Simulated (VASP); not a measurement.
# CdSe (F-43m) in VASP: single point with r2SCAN

Aim: the single point of CdSe with r2SCAN.

All numbers are computed with VASP 6.6.1; they aren't measurements. Logs are shortened: lines on timing, memory, paths and dates and some standing lists are left out, and cuts for length are marked.

**1. The cell of the first run**

The structure is cubic, space group F-43m (No. 216). The conventional cell has a = 6.136 Å, b = 6.136 Å, c = 6.136 Å, α = 90.00°, β = 90.00°, γ = 90.00°. Within 3.5 Å of Cd (site symmetry -43m) lie 4 Se at 2.66 Å. Within 3.5 Å of Se (site symmetry -43m) lie 4 Cd at 2.66 Å.

**2. Single point, r2SCAN**

Contents of POSCAR:

```
CdSe
1.0
    0.0000000000      3.0677809647      3.0677809647
    3.0677809647      0.0000000000      3.0677809647
    3.0677809647      3.0677809647      0.0000000000
Cd Se
1 1
Direct
    0.0000000000      0.0000000000      0.0000000000
    0.2500000000      0.2500000000      0.2500000000
```

Contents of INCAR.step1:

```
SYSTEM = CdSe
ALGO = Normal ; EDIFF = 1E-5
ENCUT = 550 ; GGA = PE
GGA_COMPAT = .False. ; ISMEAR = 0
LASPH = .True. ; LCHARG = .False.
LREAL = .False. ; LWAVE = .True.
NBANDS = 16 ; NELM = 120
PREC = Accurate ; SIGMA = 0.001
```

Contents of INCAR.step2:

```
SYSTEM = CdSe
ALGO = Normal ; EDIFF = 1E-6
ENCUT = 550 ; GGA_COMPAT = .False.
ISIF = 2 ; ISMEAR = 0
ISTART = 1 ; LASPH = .True.
LCHARG = .True. ; LELF = .True.
LMIXTAU = .True. ; LREAL = .False.
LVHAR = .True. ; LWAVE = .False.
METAGGA = R2SCAN ; NBANDS = 16
NELM = 120 ; PREC = Accurate
SIGMA = 0.001
```

Contents of KPOINTS:

```
k-points
0
Gamma
  6 6 6
  0 0 0
```

Potentials or basis: VASP PAW PBE potentials, release 64 (Cd, Se).

Command:

```sh
> cat potpaw_PBE.64/Cd/POTCAR potpaw_PBE.64/Se/POTCAR > POTCAR
> cp INCAR.step1 INCAR
> mpirun -np 1 vasp_std > vasp.out
> cp INCAR.step2 INCAR
> mpirun -np 1 vasp_std > vasp.out
```

OUTCAR:

```text
SYSTEM = CdSe
   EDIFF = 1E-6
   ENCUT = 550
   ISIF = 2
   ISMEAR = 0
   ISTART = 1
   LASPH = .True.
   LREAL = .False.
   METAGGA = R2SCAN
   NELM = 120
   PREC = Accurate

 ion  position               nearest neighbor table
   1  0.000  0.000  0.000-   2 2.66   2 2.66   2 2.66   2 2.66
   2  0.250  0.250  0.250-   1 2.66   1 2.66   1 2.66   1 2.66

  LATTYP: Found a face centered cubic cell.
 ALAT       =     6.1355619294

  Lattice vectors:

 A1 = (   0.0000000000,   3.0677809647,   3.0677809647)
 A2 = (   3.0677809647,   0.0000000000,   3.0677809647)
 A3 = (   3.0677809647,   3.0677809647,   0.0000000000)

Analysis of symmetry for initial positions (statically):
=====================================================================
 Subroutine PRICEL returns:
 Original cell was already a primitive cell.

 Routine SETGRP: Setting up the symmetry group for a
 face centered cubic supercell.

 Subroutine GETGRP returns: Found 24 space group operations
 (whereof 24 operations were pure point group operations)
 out of a pool of 48 trial point group operations.

The static configuration has the point symmetry T_d .

Analysis of symmetry for dynamics (positions and initial velocities):
=====================================================================
 Subroutine PRICEL returns:
 Original cell was already a primitive cell.

 Routine SETGRP: Setting up the symmetry group for a
 face centered cubic supercell.

 Subroutine GETGRP returns: Found 24 space group operations
 (whereof 24 operations were pure point group operations)
 out of a pool of 48 trial point group operations.

The dynamic configuration has the point symmetry T_d .

 Subroutine INISYM returns: Found 24 space group operations
 (whereof 24 operations are pure point group operations),
 and found     1 'primitive' translations

----------------------------------------------------------------------------------------

                                     Primitive cell

  volume of cell :      57.7435

  direct lattice vectors                    reciprocal lattice vectors
     0.000000000  3.067780965  3.067780965    -0.162984257  0.162984257  0.162984257
     3.067780965  0.000000000  3.067780965     0.162984257 -0.162984257  0.162984257
     3.067780965  3.067780965  0.000000000     0.162984257  0.162984257 -0.162984257

  length of vectors
     4.338497447  4.338497447  4.338497447     0.282297013  0.282297013  0.282297013

  position of ions in fractional coordinates (direct lattice)
     0.000000000  0.000000000  0.000000000
     0.250000000  0.250000000  0.250000000

  ion indices of the primitive-cell ions
   primitive index   ion index
                 1           1
                 2           2

----------------------------------------------------------------------------------------

 KPOINTS: k-points

Automatic generation of k-mesh.
 Grid dimensions read from file:
 generate k-points for:    6    6    6

 Generating k-lattice:

  Cartesian coordinates                     Fractional coordinates (reciprocal lattice)
    -0.027164043  0.027164043  0.027164043     0.166666667  0.000000000  0.000000000
     0.027164043 -0.027164043  0.027164043     0.000000000  0.166666667  0.000000000
     0.027164043  0.027164043 -0.027164043     0.000000000  0.000000000  0.166666667

  Length of vectors
     0.047049502  0.047049502  0.047049502

  Shift w.r.t. Gamma in fractional coordinates (k-lattice)
     0.000000000  0.000000000  0.000000000

 Subroutine IBZKPT returns following result:
 ===========================================

 Found     16 irreducible k-points:

 Following reciprocal coordinates:
            Coordinates               Weight
  0.000000  0.000000  0.000000      1.000000
  0.166667  0.000000  0.000000      8.000000
  0.333333  0.000000  0.000000      8.000000
  0.500000  0.000000  0.000000      4.000000
  0.166667  0.166667  0.000000      6.000000
  0.333333  0.166667  0.000000     24.000000
[... 8 lines left out ...]
 -0.333333  0.333333  0.166667     24.000000
 -0.333333  0.500000  0.166667     12.000000
   k-points           NKPTS =     16   k-points in BZ     NKDIM =     16   number of bands    NBANDS=     16
   number of dos      NEDOS =    301   number of ions     NIONS =      2
   total plane-waves  NPLWV =  46656
   dimension x,y,z NGX =    36 NGY =   36 NGZ =   36
   dimension x,y,z NGXF=    72 NGYF=   72 NGZF=   72
   ions per type =               1   1
   NGX,Y,Z   is equivalent  to a cutoff of  13.79, 13.79, 13.79 a.u.
   NGXF,Y,Z  is equivalent  to a cutoff of  27.59, 27.59, 27.59 a.u.
 SYSTEM =  CdSe
   PREC   = accura    normal or accurate (medium, high low for compatibility)
   ISTART =      1    job   : 0-new  1-cont  2-samecut
   ICHARG =      0    charge: 1-file 2-atom 10-const
   ISPIN  =      1    spin polarized calculation?
   LNONCOLLINEAR =      F non collinear calculations
   LSORBIT =      F    spin-orbit coupling
   LASPH  =      T    aspherical Exc in radial PAW
   ENCUT  =  550.0 eV  40.42 Ry    6.36 a.u.   8.30  8.30  8.30*2*pi/ulx,y,z
   NELM   =    120;   NELMIN=  2; NELMDL=  0     # of ELM steps
   EDIFF  = 0.1E-05   stopping-criterion for ELM
   LREAL  =      F    real-space projection
   EDIFFG = 0.1E-04   stopping-criterion for IOM
   NSW    =      0    number of steps for IOM
   IBRION =     -1    ionic relax: 0-MD 1-quasi-New 2-CG
   NFREE  =      0    steps in history (QN), initial steepest desc. (CG)
   ISIF   =      2    stress and relaxation
   ISYM   =      2    0-nonsym 1-usesym 2-fastsym
   POTIM  = 0.5000    time-step for ionic-motion
   TEBEG  =    0.0;   TEEND  =   0.0 temperature during run
   PSTRESS=    0.0 pullay stress
   NELECT =      18.0000    total number of electrons
   NUPDOWN=      -1.0000    fix difference up-down
   EMIN   =  10.00;   EMAX   =-10.00  energy-range for DOS
   EFERMI =   0.00;   METHOD = LEGACY
   ISMEAR =     0;   SIGMA  =   0.00  broadening in eV -4-tet -1-fermi 0-gaus
   EFERMI_NEDOS =   21; number of points for ismear=-14 and -15
   IALGO  =     38    algorithm
   IMIX   =      4    mixing-type and parameters
     AMIX     =   0.40;   BMIX     =  1.00
     AMIX_MAG =   1.60;   BMIX_MAG =  1.00
  volume/ion in A,a.u.               =      28.87       194.84
  Fermi-wavevector in a.u.,A,eV,Ry     =   1.110021  2.097636 16.764382  1.232147
  Thomas-Fermi vector in A             =   2.246568
   LORBIT       =      0    0 simple, 1 ext, 2 COOP (PROOUT), +10 PAW based schemes
   METAGGA = R2SCAN    functional components
   LHFCALC =     F    Hartree Fock is set to
   AEXX    =    0.0000 exact exchange contribution
   IVDW    =     0    specifies the selected vdW correction
   LEPSILON=     F    determine dielectric tensor
   LRPA    =     F    only Hartree local field effects (RPA)
 non-spin polarized calculation
 Gauss-broadening in eV      SIGMA  =   0.00
  energy-cutoff  :      550.00
  volume of cell :       57.74
 maximum number of plane-waves:      1711
 NGX is ok and might be reduce to    36

 number of electron      17.9999997 magnetization

 Free energy of the ion-electron system (eV)
  ---------------------------------------------------
  ext. energy  EPLUGINS =         0.00000000
  ---------------------------------------------------
  free energy    TOTEN  =       -35.91312178 eV

  energy without entropy =      -35.91312178  energy(sigma->0) =      -35.91312178

 E-fermi :   0.4662     XC(G=0):  -9.3022

 val. band max:        0.4405023760   @ k =   0.0000   0.0000   0.0000
 cond. band min:       1.4665681620   @ k =   0.0000   0.0000   0.0000
 fundamental gap:      1.0260657860
 Fermi energy:         0.4662488735

 k-point     1 :       0.0000    0.0000    0.0000
  band No.  band energies     occupation
      1     -12.4303      2.00000
      2      -7.6446      2.00000
      3      -7.6446      2.00000
      4      -7.6446      2.00000
      5      -7.2722      2.00000
      6      -7.2722      2.00000
[... 8 lines left out ...]
     15      12.0305      0.00000
     16      12.0305      0.00000

 k-point     2 :       0.1667    0.0000    0.0000
  band No.  band energies     occupation
      1     -12.3420      2.00000
      2      -7.6164      2.00000
      3      -7.6164      2.00000
      4      -7.5528      2.00000
      5      -7.2728      2.00000
      6      -7.2728      2.00000
[... 8 lines left out ...]
     15      11.0385      0.00000
     16      11.3981      0.00000

 k-point     3 :       0.3333    0.0000    0.0000
  band No.  band energies     occupation
      1     -12.1631      2.00000
      2      -7.5687      2.00000
      3      -7.5687      2.00000
      4      -7.2626      2.00000
      5      -7.2626      2.00000
      6      -7.2522      2.00000
[... 8 lines left out ...]
     15      11.5094      0.00000
     16      11.5094      0.00000

 k-point     4 :       0.5000    0.0000    0.0000
  band No.  band energies     occupation
      1     -12.0729      2.00000
      2      -7.5508      2.00000
      3      -7.5508      2.00000
      4      -7.2501      2.00000
      5      -7.2501      2.00000
      6      -6.9871      2.00000
[... 8 lines left out ...]
     15      13.1606      0.00000
     16      13.1606      0.00000
[... 172 lines left out ...]
 k-point    14 :       0.5000    0.3333    0.1667
  band No.  band energies     occupation
      1     -12.0474      2.00000
      2      -7.4998      2.00000
      3      -7.4907      2.00000
      4      -7.3354      2.00000
      5      -7.2466      2.00000
      6      -7.0380      2.00000
[... 8 lines left out ...]
     15      13.1530      0.00000
     16      14.1160      0.00000

 k-point    15 :      -0.3333    0.3333    0.1667
  band No.  band energies     occupation
      1     -11.9892      2.00000
      2      -7.4901      2.00000
      3      -7.4664      2.00000
      4      -7.3018      2.00000
      5      -7.2611      2.00000
      6      -6.8582      2.00000
[... 8 lines left out ...]
     15      12.8811      0.00000
     16      14.0250      0.00000

 k-point    16 :      -0.3333    0.5000    0.1667
  band No.  band energies     occupation
      1     -11.9609      2.00000
      2      -7.4543      2.00000
      3      -7.4401      2.00000
      4      -7.3343      2.00000
      5      -7.2453      2.00000
      6      -6.8326      2.00000
[... 8 lines left out ...]
     15      13.8291      0.00000
     16      13.9893      0.00000

------------------------ aborting loop because EDIFF is reached ----------------------------------------

  FORCE on cell =-STRESS in cart. coord.  units (eV):
  Direction    XX          YY          ZZ          XY          YZ          ZX
  --------------------------------------------------------------------------------------
  -------------------------------------------------------------------------------------
  Total        0.0638131      0.0638131      0.0638131      0.0000000      0.0000000     -0.0000000
  in kB        1.7705878      1.7705878      1.7705878      0.0000000      0.0000000     -0.0000000
  external PRESSURE =       1.7705878 kB  Pullay stress =       0.0000000 kB

 VOLUME and BASIS-vectors are now :
 -----------------------------------------------------------------------------
  energy-cutoff  :      550.00
  volume of cell :       57.74
      direct lattice vectors                 reciprocal lattice vectors
     0.000000000  3.067780965  3.067780965    -0.162984257  0.162984257  0.162984257
     3.067780965  0.000000000  3.067780965     0.162984257 -0.162984257  0.162984257
     3.067780965  3.067780965  0.000000000     0.162984257  0.162984257 -0.162984257

 POSITION                                       TOTAL-FORCE (eV/Angst)
 -----------------------------------------------------------------------------------
      0.00000      0.00000      0.00000        -0.000000     -0.000000     -0.000000
      1.53389      1.53389      1.53389         0.000000      0.000000      0.000000
 -----------------------------------------------------------------------------------
    total drift:                                0.000000      0.000000      0.000000

  FREE ENERGIE OF THE ION-ELECTRON SYSTEM (eV)
  ---------------------------------------------------
  free  energy   TOTEN  =       -35.9131217824 eV

  energy  without entropy=      -35.9131217824  energy(sigma->0) =      -35.91312178
```

Run time: 82 s. Hardware: 1 thread of Intel Xeon (Emerald Rapids), shared host; peak memory 0.22 GiB.

Results:

```yaml
Free_energy: -35.9131 eV
Pressure: 0.2 GPa
Band_gap_on_the_k_mesh: 1.03 eV
```

Levels at points of the mesh, in eV from the valence-band top:
| k point | band 6 | band 7 | band 8 | band 9 | band 10 | band 11 | band 12 | band 13 |
| --- | --- | --- | --- | --- | --- | --- | --- | --- |
| (0.00, 0.00, 0.00) | -7.71 | 0.00 | 0.00 | 0.00 | 1.03 | 6.47 | 6.47 | 6.47 |
| (0.50, 0.00, 0.00) | -7.43 | -4.27 | -0.72 | -0.72 | 2.82 | 6.92 | 6.92 | 7.74 |
| (0.50, 0.50, 0.00) | -7.36 | -3.97 | -1.80 | -1.80 | 3.50 | 4.13 | 9.56 | 10.80 |

Caveat: the structure was generated, so it needn't be the stable form of CdSe; the PAW data sets were made with another functional, which shifts forces and pressure a little.
